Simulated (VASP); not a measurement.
# Ba3Mg2 (P-6m2) in VASP: single point with PBE

Aim: the single point of Ba3Mg2 with PBE.

All numbers are computed with VASP 6.6.1; they aren't measurements. Logs are shortened: lines on timing, memory, paths and dates and some standing lists are left out, and cuts for length are marked.

**1. The cell of the first run**

The structure is hexagonal, space group P-6m2 (No. 187). Conventional cell: a = 8.401 Å, b = 8.401 Å, c = 4.031 Å, α = 90.00°, β = 90.00°, γ = 120.00°. Within 4.4 Å of Ba (site symmetry mm2) lie 2 Mg at 3.33 Å and 4 Ba at 3.81 to 4.03 Å. Within 5.3 Å of Mg (site symmetry -6m2) lie 5 Mg at 4.03 to 4.85 Å and 12 Ba at 4.66 Å. Mg (site symmetry -6m2) has 6 Ba at 3.33 Å and 2 Mg at 4.03 Å within 4.4 Å.

The cell was generated, and may not be a known phase.

**2. Single point, PBE**

INCAR reads:

```
SYSTEM = Ba3Mg2
ALGO     = Normal         ! electronic algorithm
EDIFF    = 1E-6           ! SCF threshold, eV
ENCUT    = 600            ! plane-wave cutoff, eV
GGA      = PE             ! functional
GGA_COMPAT= .False.      
ISIF     = 2              ! what is computed and relaxed
ISMEAR   = 0              ! smearing method
LASPH    = .True.         ! aspherical terms in the spheres
LCHARG   = .True.         ! write CHGCAR
LELF     = .True.         ! ELF
LREAL    = .False.        ! projectors in reciprocal space
LVHAR    = .True.       
LWAVE    = .False.        ! write WAVECAR
NBANDS   = 25             ! bands
NELM     = 120            ! most SCF steps
PREC     = Accurate       ! precision mode
SIGMA    = 0.2            ! smearing width, eV
```

KPOINTS reads:

```
k-points
0
Gamma
  3 3 3
  0 0 0
```

POSCAR reads:

```
Ba3Mg2
1.0
    8.4006069010      0.0000000000      0.0000000000
   -4.2003034505      7.2751389835      0.0000000000
    0.0000000000      0.0000000000      4.0309981589
Ba Mg
3 2
Direct
    0.4846169483      0.5153830517      0.0000000000
    0.4846169483      0.9692338967      0.0000000000
    0.0307661033      0.5153830517      0.0000000000
    0.0000000000      0.0000000000      0.5000000000
    0.6666666667      0.3333333333      0.5000000000
```

Potentials or basis: VASP PAW PBE potentials, release 64 (Ba_sv, Mg).

Run with:

```console
$ cat potpaw_PBE.64/Ba_sv/POTCAR potpaw_PBE.64/Mg/POTCAR > POTCAR
$ mpirun -np 1 vasp_std > vasp.out
```

OUTCAR:

```text
SYSTEM = Ba3Mg2
   EDIFF = 1E-6
   ENCUT = 600
   GGA = PE
   ISIF = 2
   ISMEAR = 0
   LASPH = .True.
   LREAL = .False.
   NELM = 120
   PREC = Accurate

 ion  position               nearest neighbor table
   1  0.485  0.515  0.000-   5 3.33   5 3.33   3 3.81   2 3.81   3 4.59   2 4.59
   2  0.485  0.969  0.000-   5 3.33   5 3.33   1 3.81   3 3.81   3 4.59   1 4.59
   3  0.031  0.515  0.000-   5 3.33   5 3.33   1 3.81   2 3.81   1 4.59   2 4.59
   4  0.000  0.000  0.500-
   5  0.667  0.333  0.500-   3 3.33   3 3.33   2 3.33   2 3.33   1 3.33   1 3.33

  LATTYP: Found a hexagonal cell.
 ALAT       =     8.4006069010
 C/A-ratio  =     0.4798460643

  Lattice vectors:

 A1 = (   8.4006069010,   0.0000000000,   0.0000000000)
 A2 = (  -4.2003034505,   7.2751389835,   0.0000000000)
 A3 = (   0.0000000000,   0.0000000000,   4.0309981589)

Analysis of symmetry for initial positions (statically):
=====================================================================
 Subroutine PRICEL returns:
 Original cell was already a primitive cell.

 Routine SETGRP: Setting up the symmetry group for a
 hexagonal supercell.

 Subroutine GETGRP returns: Found 12 space group operations
 (whereof 12 operations were pure point group operations)
 out of a pool of 24 trial point group operations.

The static configuration has the point symmetry D_3h.

Analysis of symmetry for dynamics (positions and initial velocities):
=====================================================================
 Subroutine PRICEL returns:
 Original cell was already a primitive cell.

 Routine SETGRP: Setting up the symmetry group for a
 hexagonal supercell.

 Subroutine GETGRP returns: Found 12 space group operations
 (whereof 12 operations were pure point group operations)
 out of a pool of 24 trial point group operations.

The dynamic configuration has the point symmetry D_3h.

 Subroutine INISYM returns: Found 12 space group operations
 (whereof 12 operations are pure point group operations),
 and found     1 'primitive' translations

----------------------------------------------------------------------------------------

                                     Primitive cell

  volume of cell :     246.3568

  direct lattice vectors                    reciprocal lattice vectors
     8.400606901  0.000000000  0.000000000     0.119039018  0.068727209  0.000000000
    -4.200303450  7.275138983  0.000000000     0.000000000  0.137454419  0.000000000
     0.000000000  0.000000000  4.030998159     0.000000000  0.000000000  0.248077513

  length of vectors
     8.400606901  8.400606901  4.030998159     0.137454419  0.137454419  0.248077513

  position of ions in fractional coordinates (direct lattice)
     0.484616948  0.515383052  0.000000000
     0.484616948  0.969233897  0.000000000
     0.030766103  0.515383052  0.000000000
     0.000000000  0.000000000  0.500000000
     0.666666667  0.333333333  0.500000000

  ion indices of the primitive-cell ions
   primitive index   ion index
                 1           1
                 2           2
                 3           3
                 4           4
                 5           5

----------------------------------------------------------------------------------------

 KPOINTS: k-points

Automatic generation of k-mesh.
 Grid dimensions read from file:
 generate k-points for:    3    3    3

 Generating k-lattice:

  Cartesian coordinates                     Fractional coordinates (reciprocal lattice)
     0.039679673  0.022909070  0.000000000     0.333333333  0.000000000  0.000000000
     0.000000000  0.045818140  0.000000000     0.000000000  0.333333333  0.000000000
     0.000000000  0.000000000  0.082692504     0.000000000  0.000000000  0.333333333

  Length of vectors
     0.045818140  0.045818140  0.082692504

  Shift w.r.t. Gamma in fractional coordinates (k-lattice)
     0.000000000  0.000000000  0.000000000

 Subroutine IBZKPT returns following result:
 ===========================================

 Found      6 irreducible k-points:

 Following reciprocal coordinates:
            Coordinates               Weight
  0.000000  0.000000  0.000000      1.000000
  0.333333  0.000000  0.000000      6.000000
  0.333333  0.333333  0.000000      2.000000
  0.000000  0.000000  0.333333      2.000000
  0.333333  0.000000  0.333333     12.000000
  0.333333  0.333333  0.333333      4.000000
   k-points           NKPTS =      6   k-points in BZ     NKDIM =      6   number of bands    NBANDS=     25
   number of dos      NEDOS =    301   number of ions     NIONS =      5
   total plane-waves  NPLWV = 156800
   dimension x,y,z NGX =    70 NGY =   70 NGZ =   32
   dimension x,y,z NGXF=   140 NGYF=  140 NGZF=   64
   ions per type =               3   2
   NGX,Y,Z   is equivalent  to a cutoff of  13.85, 13.85, 13.20 a.u.
   NGXF,Y,Z  is equivalent  to a cutoff of  27.71, 27.71, 26.39 a.u.
 SYSTEM =  Ba3Mg2
   PREC   = accura    normal or accurate (medium, high low for compatibility)
   ISTART =      0    job   : 0-new  1-cont  2-samecut
   ICHARG =      2    charge: 1-file 2-atom 10-const
   ISPIN  =      1    spin polarized calculation?
   LNONCOLLINEAR =      F non collinear calculations
   LSORBIT =      F    spin-orbit coupling
   LASPH  =      T    aspherical Exc in radial PAW
   ENCUT  =  600.0 eV  44.10 Ry    6.64 a.u.  16.78 16.78  8.05*2*pi/ulx,y,z
   NELM   =    120;   NELMIN=  2; NELMDL= -5     # of ELM steps
   EDIFF  = 0.1E-05   stopping-criterion for ELM
   LREAL  =      F    real-space projection
   EDIFFG = 0.1E-04   stopping-criterion for IOM
   NSW    =      0    number of steps for IOM
   IBRION =     -1    ionic relax: 0-MD 1-quasi-New 2-CG
   NFREE  =      0    steps in history (QN), initial steepest desc. (CG)
   ISIF   =      2    stress and relaxation
   ISYM   =      2    0-nonsym 1-usesym 2-fastsym
   POTIM  = 0.5000    time-step for ionic-motion
   TEBEG  =    0.0;   TEEND  =   0.0 temperature during run
   PSTRESS=    0.0 pullay stress
   NELECT =      34.0000    total number of electrons
   NUPDOWN=      -1.0000    fix difference up-down
   EMIN   =  10.00;   EMAX   =-10.00  energy-range for DOS
   EFERMI =   0.00;   METHOD = LEGACY
   ISMEAR =     0;   SIGMA  =   0.20  broadening in eV -4-tet -1-fermi 0-gaus
   EFERMI_NEDOS =   21; number of points for ismear=-14 and -15
   IALGO  =     38    algorithm
   IMIX   =      4    mixing-type and parameters
     AMIX     =   0.40;   BMIX     =  1.00
     AMIX_MAG =   1.60;   BMIX_MAG =  1.00
  volume/ion in A,a.u.               =      49.27       332.50
  Fermi-wavevector in a.u.,A,eV,Ry     =   0.846018  1.598742  9.738322  0.715747
  Thomas-Fermi vector in A             =   1.961299
   LORBIT       =      0    0 simple, 1 ext, 2 COOP (PROOUT), +10 PAW based schemes
   GGA     = PE    functional components
   LHFCALC =     F    Hartree Fock is set to
   AEXX    =    0.0000 exact exchange contribution
   IVDW    =     0    specifies the selected vdW correction
   LEPSILON=     F    determine dielectric tensor
   LRPA    =     F    only Hartree local field effects (RPA)
 non-spin polarized calculation
 Gauss-broadening in eV      SIGMA  =   0.20
  energy-cutoff  :      600.00
  volume of cell :      246.36
 maximum number of plane-waves:      8233
 NGX is ok and might be reduce to    70

 number of electron      33.9999998 magnetization

 Free energy of the ion-electron system (eV)
  ---------------------------------------------------
  ext. energy  EPLUGINS =         0.00000000
  ---------------------------------------------------
  free energy    TOTEN  =        -7.01238847 eV

  energy without entropy =       -6.91969986  energy(sigma->0) =       -6.96604417

 E-fermi :   1.5128     XC(G=0):  -7.4353

 val. band max:        1.4806278341   @ k =   0.3333   0.3333   0.0000
 cond. band min:       1.6668112684   @ k =   0.0000   0.0000   0.0000
 fundamental gap:      0.1861834343
 Fermi energy:         1.5128191716

 k-point     1 :       0.0000    0.0000    0.0000
  band No.  band energies     occupation
      1     -27.3301      2.00000
      2     -27.2535      2.00000
      3     -27.2535      2.00000
      4     -13.0349      2.00000
      5     -12.7164      2.00000
      6     -12.7164      2.00000
[... 17 lines left out ...]
     24       3.6832      0.00000
     25       4.3100      0.00000

 k-point     2 :       0.3333    0.0000    0.0000
  band No.  band energies     occupation
      1     -27.3252      2.00000
      2     -27.2586      2.00000
      3     -27.2535      2.00000
      4     -12.9602      2.00000
      5     -12.7061      2.00000
      6     -12.6690      2.00000
[... 17 lines left out ...]
     24       3.8107      0.00000
     25       3.9568      0.00000

 k-point     3 :       0.3333    0.3333    0.0000
  band No.  band energies     occupation
      1     -27.3224      2.00000
      2     -27.2614      2.00000
      3     -27.2535      2.00000
      4     -12.9081      2.00000
      5     -12.6923      2.00000
      6     -12.6692      2.00000
[... 17 lines left out ...]
     24       3.9873      0.00000
     25       4.0418      0.00000

 k-point     4 :       0.0000    0.0000    0.3333
  band No.  band energies     occupation
      1     -27.2938      2.00000
      2     -27.2187      2.00000
      3     -27.2187      2.00000
      4     -12.9537      2.00000
      5     -12.7141      2.00000
      6     -12.6551      2.00000
[... 17 lines left out ...]
     24       4.1771      0.00000
     25       4.1795      0.00000

 k-point     5 :       0.3333    0.0000    0.3333
  band No.  band energies     occupation
      1     -27.2891      2.00000
      2     -27.2235      2.00000
      3     -27.2187      2.00000
      4     -12.8863      2.00000
      5     -12.6991      2.00000
      6     -12.6448      2.00000
[... 17 lines left out ...]
     24       3.3366      0.00000
     25       3.5787      0.00000

 k-point     6 :       0.3333    0.3333    0.3333
  band No.  band energies     occupation
      1     -27.2865      2.00000
      2     -27.2261      2.00000
      3     -27.2187      2.00000
      4     -12.8404      2.00000
      5     -12.6888      2.00000
      6     -12.6331      2.00000
[... 17 lines left out ...]
     24       3.1035      0.00000
     25       3.5664      0.00000

------------------------ aborting loop because EDIFF is reached ----------------------------------------

  FORCE on cell =-STRESS in cart. coord.  units (eV):
  Direction    XX          YY          ZZ          XY          YZ          ZX
  --------------------------------------------------------------------------------------
  -------------------------------------------------------------------------------------
  Total        0.2271017      0.2271017      0.5316412      0.0000000      0.0000000      0.0000000
  in kB        1.4769521      1.4769521      3.4575196      0.0000000      0.0000000      0.0000000
  external PRESSURE =       2.1371413 kB  Pullay stress =       0.0000000 kB

 VOLUME and BASIS-vectors are now :
 -----------------------------------------------------------------------------
  energy-cutoff  :      600.00
  volume of cell :      246.36
      direct lattice vectors                 reciprocal lattice vectors
     8.400606901  0.000000000  0.000000000     0.119039018  0.068727209  0.000000000
    -4.200303450  7.275138983  0.000000000     0.000000000  0.137454419  0.000000000
     0.000000000  0.000000000  4.030998159     0.000000000  0.000000000  0.248077513

 POSITION                                       TOTAL-FORCE (eV/Angst)
 -----------------------------------------------------------------------------------
      1.90631      3.74948      0.00000         0.016286     -0.009403     -0.000000
     -0.00000      7.05131      0.00000         0.000000      0.018805      0.000000
     -1.90631      3.74948      0.00000        -0.016286     -0.009403     -0.000000
      0.00000      0.00000      2.01550        -0.000000     -0.000000      0.000000
      4.20030      2.42505      2.01550         0.000000      0.000000      0.000000
 -----------------------------------------------------------------------------------
    total drift:                                0.000001     -0.000000      0.000000

  FREE ENERGIE OF THE ION-ELECTRON SYSTEM (eV)
  ---------------------------------------------------
  free  energy   TOTEN  =        -7.0123884733 eV

  energy  without entropy=       -6.9196998599  energy(sigma->0) =       -6.96604417
```

Run time: 65 s. Hardware: 1 thread of Intel Xeon 8481C, shared host; peak memory 0.39 GiB.

Results:

```
Free energy   : -7.0124 eV
Pressure      : 0.2 GPa
Largest force : 0.019 eV/Å
```

Forces in eV/Å, atoms in the order of the input:
```
Ba   0.016 -0.009  0.000
Ba   0.000  0.019  0.000
Ba  -0.016 -0.009  0.000
Mg   0.000  0.000  0.000
Mg   0.000  0.000  0.000
```

Stress tensor (GPa, compression positive):
```
0.15 0.00 0.00
0.00 0.15 0.00
0.00 0.00 0.35
```

Levels at points of the mesh, in eV from the Fermi level:
| k point | band 13 | band 14 | band 15 | band 16 | band 17 | band 18 | band 19 | band 20 | band 21 | band 22 |
| --- | --- | --- | --- | --- | --- | --- | --- | --- | --- | --- |
| (0.00, 0.00, 0.00) | -3.77 | -2.55 | -0.87 | -0.87 | -0.17 | 0.15 | 0.15 | 0.60 | 0.72 | 0.72 |

Caveat: the k points lie up to 0.52 Å⁻¹ apart; spin-orbit coupling is left out, which moves the levels of the heavy elements.
